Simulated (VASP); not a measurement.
The system is InAgTe2.

```
Ag Te In
1.0
    -3.22502    3.22502    6.45004
     3.22502   -3.22502    6.45004
     3.22502    3.22502   -6.45004
Ag Te In
2 4 2
Cartesian
  0.0000 0.0000 0.0000
  0.0000 3.2250 3.2250
  1.6125 1.6125 1.6125
  1.6125 -1.6125 4.8375
  1.6125 1.6125 8.0626
  -1.6125 1.6125 4.8375
  0.0000 0.0000 6.4500
  3.2250 0.0000 3.2250
```

* Program: VASP 6.6.1
* Task: relaxation of cell and atoms
* Functional: PBE
* Potentials or basis: VASP PAW PBE potentials, release 64 (Ag, Te, In_d)
* Cutoff: 500 eV
* k mesh: 6 × 6 × 6
* Occupations: fermi-dirac, width 0.02 eV
* Spin: no spin polarisation

At the start: pressure 2.0 GPa; volume 33.54 Å³/atom.

Question: Where does the relaxation end?

Answer: Over 7 steps the energy falls by 11.9 meV/atom and the volume is 35.05 Å³/atom (+4.5 %); space group I-42d (No. 122, to 0.1 Å) before and after.

Step by step:
```tsv
step	energy change (eV)	largest force (eV/Å)	pressure (GPa)	volume (Å³)
1	0.0000	0.3277	1.96	268.34
2	-0.0825	0.1104	-0.48	284.63
3	-0.0863	0.1455	-0.09	281.63
4	-0.0905	0.1041	-0.06	281.19
5	-0.0948	0.0006	0.02	280.09
6	-0.0948	0.0023	0.02	280.12
7	-0.0948	0.0004	-0.01	280.38
```

Final structure:
```
CELL_PARAMETERS angstrom
-3.28355 3.28355 6.50124
3.28355 -3.28355 6.50124
3.28355 3.28355 -6.50124
ATOMIC_POSITIONS crystal
Ag 0.00000 0.00000 0.00000
Ag 0.75000 0.25000 0.50000
Te 0.37500 0.36925 0.49425
Te 0.11925 0.62500 0.99425
Te 0.87500 0.88075 0.50575
Te 0.63075 0.12500 0.00575
In 0.50000 0.50000 0.00000
In 0.25000 0.75000 0.50000
```

The PBE cell relaxation behind this (8 atoms in its input) took 30 min of wall time on one MPI rank of Intel Xeon 6975P-C (Granite Rapids). The command was `mpirun -np 1 vasp_std > vasp.out`. The host was shared with other jobs, which can slow a run.
